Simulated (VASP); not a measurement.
A run of VASP 6.6.1:

Contents of POSCAR:

```
BN
1.0
    0.0000000000      1.6963664855      1.6963664855
    1.6963664855      0.0000000000      1.6963664855
    1.6963664855      1.6963664855      0.0000000000
B N
1 1
Direct
    0.0000000000      0.0000000000      0.0000000000
    0.2500000000      0.2500000000      0.2500000000
```

File INCAR.step1:

```
PREC     = Accurate       # precision mode
ENCUT    = 660            # plane-wave cutoff, eV
ISMEAR   = 0              # smearing method
SIGMA    = 0.01           # smearing width, eV
LREAL    = False          # projectors in reciprocal space
LASPH    = True           # aspherical terms in the spheres
NELM     = 120            # most SCF steps
GGA      = PE             # functional
ALGO     = Normal         # electronic algorithm
EDIFF    = 1E-5           # SCF threshold, eV
LWAVE    = True           # write WAVECAR
LCHARG   = False          # write CHGCAR
GGA_COMPAT= False        
IBRION   = 2              # ionic algorithm
ISIF     = 3              # what is computed and relaxed
EDIFFG   = -0.005         # ionic threshold
NELMIN   = 4            
NSW      = 100            # ionic steps
```

File INCAR.step2:

```
PREC     = Accurate       # precision mode
ENCUT    = 660            # plane-wave cutoff, eV
EDIFF    = 1E-7           # SCF threshold, eV
ISMEAR   = 0              # smearing method
SIGMA    = 0.01           # smearing width, eV
LREAL    = False          # projectors in reciprocal space
LASPH    = True           # aspherical terms in the spheres
NELM     = 120            # most SCF steps
ALGO     = Normal         # electronic algorithm
ISIF     = 3              # what is computed and relaxed
LWAVE    = False          # write WAVECAR
LCHARG   = False          # write CHGCAR
METAGGA  = R2SCAN         # meta-GGA
LMIXTAU  = True         
IBRION   = 2              # ionic algorithm
NSW      = 80             # ionic steps
EDIFFG   = -0.002         # ionic threshold
PSTRESS  = 1020.0       
ISTART   = 1            
GGA_COMPAT= False        
NELMIN   = 4
```

Contents of KPOINTS:

```
Automatic mesh
0
Gamma
  12 12 12
```

Potentials or basis: VASP PAW PBE potentials, release 64 (B, N).

Run with:

```bash
$ cat potpaw_PBE.64/B/POTCAR potpaw_PBE.64/N/POTCAR > POTCAR
$ cp INCAR.step1 INCAR
$ mpirun -np 1 vasp_std > vasp.out
$ cp INCAR.step2 INCAR
$ mpirun -np 1 vasp_std > vasp.out
```

Hardware: 1 thread of Intel Xeon 8481C, with other jobs on the host.

Estimate the wall time of this run.

It took 2.9 min on 1 thread of Intel Xeon 8481C, on a shared host, peak memory 0.13 GiB. Counts: k points 72, ion steps 3.
